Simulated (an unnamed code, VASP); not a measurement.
Te2Mo: VASP beside the unnamed code

INCAR

```
SYSTEM = Te2Mo
PREC = Accurate ; ENCUT = 500
EDIFF = 1E-6 ; ISMEAR = 0
SIGMA = 0.05 ; LREAL = .False.
LASPH = .True. ; NELM = 200
ALGO = Normal ; ISIF = 2
LWAVE = .False. ; LCHARG = .False.
ISPIN = 2 ; MAGMOM = 0 0 0 0 0 0
LORBIT = 11 ; LMAXMIX = 4
LDAU = .True. ; LDAUTYPE = 2
LDAUL = -1 2 ; LDAUU = 0 3
LDAUJ = 0 0 ; LDAUPRINT = 1
GGA = PE ; NBANDS = 39
GGA_COMPAT = .False.
```

The input KPOINTS:

```
Automatic mesh
0
Gamma
  6 6 2
  0 0 0
```

File POSCAR:

```
Te2Mo
1.0
    3.5181997400      0.0000000000      0.0000000000
   -1.7590998700      3.0468503500      0.0000000000
    0.0000000000      0.0000000000     13.9735999500
Te Mo
4 2
Direct
    0.3333333333      0.6666666667      0.6210000000
    0.6666666667      0.3333333333      0.1210000000
    0.3333333333      0.6666666667      0.8790000000
    0.6666666667      0.3333333333      0.3790000000
    0.3333333333      0.6666666667      0.2500000000
    0.6666666667      0.3333333333      0.7500000000
```

Input for the unnamed code:

```yaml
crystal:
  lattice:
    - [3.51819974, 0.0, 0.0]
    - [-1.75909987, 3.04685035, 0.0]
    - [0.0, 0.0, 13.97359995]
  atoms:
    - { symbol: Te, position: [0.3333333333, 0.6666666667, 0.621] }
    - { symbol: Te, position: [0.6666666667, 0.3333333333, 0.121] }
    - { symbol: Te, position: [0.3333333333, 0.6666666667, 0.879] }
    - { symbol: Te, position: [0.6666666667, 0.3333333333, 0.379] }
    - { symbol: Mo, position: [0.3333333333, 0.6666666667, 0.25], spin: 2.0 }
    - { symbol: Mo, position: [0.6666666667, 0.3333333333, 0.75], spin: -2.0 }
basis:
  ecutwfc: 420
  ecutrho_ratio: 4
kpoints:
  mp_grid: { grid: [6, 6, 2] }
hamiltonian:
  xc: pbe
  hubbard:
    sites:
      - { site: 4, l: d, u_eff: 3.0, starting_ns: [{ spin: up, occupation_matrix: s4up }, { spin: down, occupation_matrix: s4down }] }
      - { site: 5, l: d, u_eff: 3.0, starting_ns: [{ spin: up, occupation_matrix: s5up }, { spin: down, occupation_matrix: s5down }] }
    occupation_matrices:
      s4up:
        matrix:
          - [0.97, 0.0, 0.0, 0.0, 0.0]
          - [0.0, 0.02, 0.0, 0.0, 0.0]
          - [0.0, 0.0, 0.02, 0.0, 0.0]
          - [0.0, 0.0, 0.0, 0.02, 0.0]
          - [0.0, 0.0, 0.0, 0.0, 0.97]
      s4down:
        matrix:
          - [0.02, 0.0, 0.0, 0.0, 0.0]
          - [0.0, 0.02, 0.0, 0.0, 0.0]
          - [0.0, 0.0, 0.02, 0.0, 0.0]
          - [0.0, 0.0, 0.0, 0.02, 0.0]
          - [0.0, 0.0, 0.0, 0.0, 0.02]
      s5up:
        matrix:
          - [0.02, 0.0, 0.0, 0.0, 0.0]
          - [0.0, 0.02, 0.0, 0.0, 0.0]
          - [0.0, 0.0, 0.02, 0.0, 0.0]
          - [0.0, 0.0, 0.0, 0.02, 0.0]
          - [0.0, 0.0, 0.0, 0.0, 0.02]
      s5down:
        matrix:
          - [0.97, 0.0, 0.0, 0.0, 0.0]
          - [0.0, 0.02, 0.0, 0.0, 0.0]
          - [0.0, 0.0, 0.02, 0.0, 0.0]
          - [0.0, 0.0, 0.0, 0.02, 0.0]
          - [0.0, 0.0, 0.0, 0.0, 0.97]
    ns_hold: { iters: 10 }
scf:
  occupations: { method: gaussian, width: 0.05 }
  lower_state_search: "off"
  max_iter: 150
output:
  forces: true
  stress: true
  eigenvalues: true
  populations: true
  hubbard: { sites: [{ site: 4, l: d }, { site: 5, l: d }] }
  write_density: true
  write_potential: true
  elf: true
  volumetric_format: npy
magnetization:
  spin_polarized: true
```

Alike in both runs: task single point; functional PBE; k mesh 6 × 6 × 2; occupations gaussian, width 0.05 eV; collinear spin; Hubbard terms Mo d U = 3.0 eV.

|  | VASP | unnamed code |
| --- | --- | --- |
| version | VASP 6.6.1 | unnamed code |
| potentials or method | VASP PAW PBE potentials, release 64 (Te, Mo_sv) | scalar-relativistic, plane waves, PAW |
| plane-wave cutoff (eV) | 500 | 420 |
| valence electrons in the cell | 52 | 92 |

The unnamed code gave:

```
gap on the k mesh at the Fermi level (eV)                     : 0.87
least direct gap on the mesh (eV)                             : 1.00
pressure (GPa)                                                : 2.6
traceless stress, the component that is largest in VASP (GPa) : 0.35
rms of the force components (eV/Å)                            : 0.060
```

**Question.** Which values does VASP return?

**Answer.** gap on the k mesh at the Fermi level (eV): 0.81; least direct gap on the mesh (eV): 1.04; pressure (GPa): 3.9; traceless stress, the component that is largest in VASP (GPa): 0.73; rms of the force components (eV/Å): 0.163.

The programs project onto different local orbitals, so the same U acts differently, and such runs can settle in different states. Atom by atom the forces differ by 0.103 eV/Å (rms over components). VASP's potentials hold 52 valence electrons a cell and the unnamed code's 92, so a difference there can come from the potentials and not from the codes. The unnamed code's warnings: seeded moment not kept, specified occupation not kept, symmetry narrowed by occupation matrices.

Spin-orbit coupling is off throughout.

Time and hardware:

|  | VASP | unnamed code |
| --- | --- | --- |
| wall time | not given | 68 s |
| run on | 1 core | 4 threads |
| processor | virtual AMD Turin | Intel Xeon Platinum 8488C (Sapphire Rapids) |
| launch command | `mpirun -np 1 vasp_std > vasp.out` | `dft run input.yaml --threads 4 --pin off --max-ram 6144MiB --backend cpu --events-out ev --progress --plain --runs-dir out` |

Each run was timed once on a shared host, so it is rough. A time includes anything else that the run computed. The unnamed code was a development build. These times show the scale of the cost.
